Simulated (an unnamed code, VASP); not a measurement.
**HfSnPdCl in VASP and in the unnamed code**

The input INCAR:

```
SYSTEM = HfSnPdCl
PREC = Accurate
ENCUT = 400
EDIFF = 1E-6
ISMEAR = 1
SIGMA = 0.2069
LREAL = .False.
LASPH = .True.
NELM = 120
ALGO = Normal
ISIF = 2
LWAVE = .False.
LCHARG = .False.
GGA = PE
NBANDS = 28
GGA_COMPAT = .False.
```

KPOINTS

```
Automatic mesh
0
Gamma
  4 4 4
  0 0 0
```

File POSCAR:

```
HfSnPdCl
1.0
   -0.0079910000      3.4760230000      3.6406520000
    3.5808660000     -0.0068960000      3.6395570000
    3.6926270000      3.5866890000     -0.1186570000
Sn Hf Pd Cl
1 1 1 1
Direct
    0.4999420000      0.4715850000      0.5013510000
    0.9801560000      0.9951310000      0.0001620000
    0.2243470000      0.2222330000      0.2685220000
    0.6921450000      0.9191970000      0.6991770000
```

Input for the unnamed code:

```yaml
crystal:
  lattice:
    - [-0.007991, 3.476023, 3.640652]
    - [3.580866, -0.006896, 3.639557]
    - [3.692627, 3.586689, -0.118657]
  atoms:
    - { symbol: Sn, position: [0.499942, 0.471585, 0.501351] }
    - { symbol: Hf, position: [0.980156, 0.995131, 0.000162] }
    - { symbol: Pd, position: [0.224347, 0.222233, 0.268522] }
    - { symbol: Cl, position: [0.692145, 0.919197, 0.699177] }
kpoints:
  mp_grid: { grid: [4, 4, 4], shift: [0.0, 0.0, 0.0] }
magnetization:
  spin_polarized: false
scf:
  occupations: { method: cold, width: 0.2069 }
  lower_state_search: "off"
  max_iter: 200
hamiltonian:
  pseudopotentials: { kind: paw }
  xc: { exchange: pbe, correlation: pbe }
basis:
  ecutwfc: 420
  fft_grid_basis: typed
output:
  forces: true
  stress: true
  eigenvalues: true
  bader: true
  populations: true
  elf: true
  write_potential: true
  volumetric_format: npy
  dos:
    e_range: [-12, 8]
    de: 0.05
    projected: { site_lists: { Cl: [Cl], Hf: [Hf], Pd: [Pd], Sn: [Sn] } }
checkpoint:
  read: saved_state
```

Alike in both runs: task single point; functional PBE; k mesh 4 × 4 × 4; no spin polarisation.

|  | VASP | unnamed code |
| --- | --- | --- |
| version | VASP 6.6.1 | unnamed code |
| potentials or method | VASP PAW PBE potentials, release 64 (Sn_d, Hf_pv, Pd, Cl) | PAW plane waves |
| plane-wave cutoff (eV) | 400 | 420 |
| occupations | methfessel-paxton of order 1, width 0.2069 eV | cold, width 0.2069 eV |
| valence electrons in the cell | 41 | 65 |

The unnamed code gave:

- pressure (GPa): -5.8
- traceless stress, the component that is largest in VASP (GPa): -6.08
- rms of the force components (eV/Å): 1.655

Estimate VASP's values.

pressure (GPa): -6.1; traceless stress, the component that is largest in VASP (GPa): -6.12; rms of the force components (eV/Å): 1.646.

Atom by atom the forces differ by 0.014 eV/Å (rms over components). VASP's potentials hold 41 valence electrons a cell and the unnamed code's 65, so a difference there can come from the potentials and not from the codes.

The k mesh is coarse, so the values compare programs but aren't converged. Neither program's run includes spin-orbit coupling.
